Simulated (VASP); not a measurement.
Wanted: the native input for a VASP 6.6.1 run.

```
Task                   : single point
Functional             : PBE
Potentials or basis    : VASP PAW PBE potentials, release 64 (Mg, Se)
Cutoff                 : 600 eV
k mesh                 : 4 × 4 × 4
Occupations            : gaussian, width 0.15 eV
Spin                   : no spin polarisation
Dipole correction      : no
Further INCAR settings : ALGO = Normal; EDIFF = 1e-06; NBANDS = 11
```

The structure of MgSe lies in POSCAR:

```
MgSe
1.0
    0.0000000000      2.7632275593      2.7632275593
    2.7632275593      0.0000000000      2.7632275593
    2.7632275593      2.7632275593      0.0000000000
Mg Se
1 1
Direct
    0.0000000000      0.0000000000      0.0000000000
    0.5000000000      0.5000000000      0.5000000000
```

One way to write it, as run:

INCAR

```
PREC = Accurate ; ENCUT = 600
EDIFF = 1E-6 ; ISMEAR = 0
SIGMA = 0.15 ; LREAL = F
LASPH = T ; NELM = 120
ALGO = Normal ; ISIF = 2
LWAVE = F ; LCHARG = F
GGA = PE ; NBANDS = 11
GGA_COMPAT = F
```

KPOINTS

```
regular mesh
0
Gamma
  4 4 4
```

Potentials or basis: VASP PAW PBE potentials, release 64 (Mg, Se).

The run is started by

```sh
$ cat potpaw_PBE.64/Mg/POTCAR potpaw_PBE.64/Se/POTCAR > POTCAR
$ mpirun -np 1 vasp_std > vasp.out
```

Results of the run:

* Pressure: -0.3 GPa
* Band gap on the k mesh: 1.70 eV, indirect (least direct gap 2.31 eV)

Caveat: the k points lie up to 0.49 Å⁻¹ apart.

Wall time 6.1 s on 1 thread of Intel(R) Xeon(R) Platinum 8559C (Emerald Rapids), with other jobs on the host, peak memory 0.16 GiB.
